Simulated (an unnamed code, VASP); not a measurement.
Al in VASP and in the unnamed code

Contents of INCAR:

```
PREC = Accurate
ENCUT = 600
EDIFF = 1E-6
ISMEAR = -1
SIGMA = 0.05
LREAL = False
LASPH = True
NELM = 80
ALGO = Normal
ISIF = 3
LWAVE = False
LCHARG = False
GGA = PS
IBRION = 2
NSW = 100
EDIFFG = -0.002
```

The input KPOINTS:

```
Automatic mesh
0
Gamma
  24 24 24
```

File POSCAR:

```
Al
1.0
    0.0000000000      2.0248050000      2.0248050000
    2.0248050000      0.0000000000      2.0248050000
    2.0248050000      2.0248050000      0.0000000000
Al
1
Direct
    0.0000000000      0.0000000000      0.0000000000
```

Input for the unnamed code:

```yaml
crystal:
  lattice:
    - [0.0, 2.024805, 2.024805]
    - [2.024805, 0.0, 2.024805]
    - [2.024805, 2.024805, 0.0]
  atoms:
    - { symbol: Al, position: [0.0, 0.0, 0.0] }
kpoints:
  mp_grid: { grid: [24, 24, 24] }
scf:
  occupations: { method: fermi_dirac, width: 0.05 }
hamiltonian:
  xc: pbesol
  pseudopotentials: { kind: paw }
relax:
  f_tol: 0.002
  max_steps: 80
  cell: {}
output:
  forces: true
  stress: true
  write_density: true
  write_potential: true
  elf: true
  volumetric_format: npy
```

Alike in both runs: task relaxation of cell and atoms; functional PBEsol; k mesh 24 × 24 × 24; occupations fermi-dirac, width 0.05 eV; no spin polarisation.

```csv
,VASP,unnamed code
version,VASP 6.6.1,unnamed code
potentials or method,"VASP PAW PBE potentials, release 64 (Al)","PAW with the unnamed code's default frozen-core files, scalar-relativistic"
plane-wave cutoff (eV),600,420
valence electrons in the cell,3,3
```

|  | VASP | unnamed code | unnamed code less VASP |
| --- | --- | --- | --- |
| relaxed volume (Å³/atom) | 16.18 | 16.17 | -0.005 |
| relaxed length of the cell vector where the two differ most in proportion (Å) | 2.839 | 2.839 | -0.0003 |

VASP's potentials were made for PBE, not for PBEsol.

Cost of the runs:

- unnamed code: 9.7 s of wall time on 1 thread of an Arm Neoverse V1, started by `dft run input.yaml --threads 1 --pin off --max-ram 3072MiB --backend cpu --events-out ev --progress --plain --runs-dir out`.

Each time is that of a single run on a shared host, so it is rough. The unnamed code's time covers its whole relaxation, of 4 steps. The unnamed code was a development build. These times show the scale of the cost.
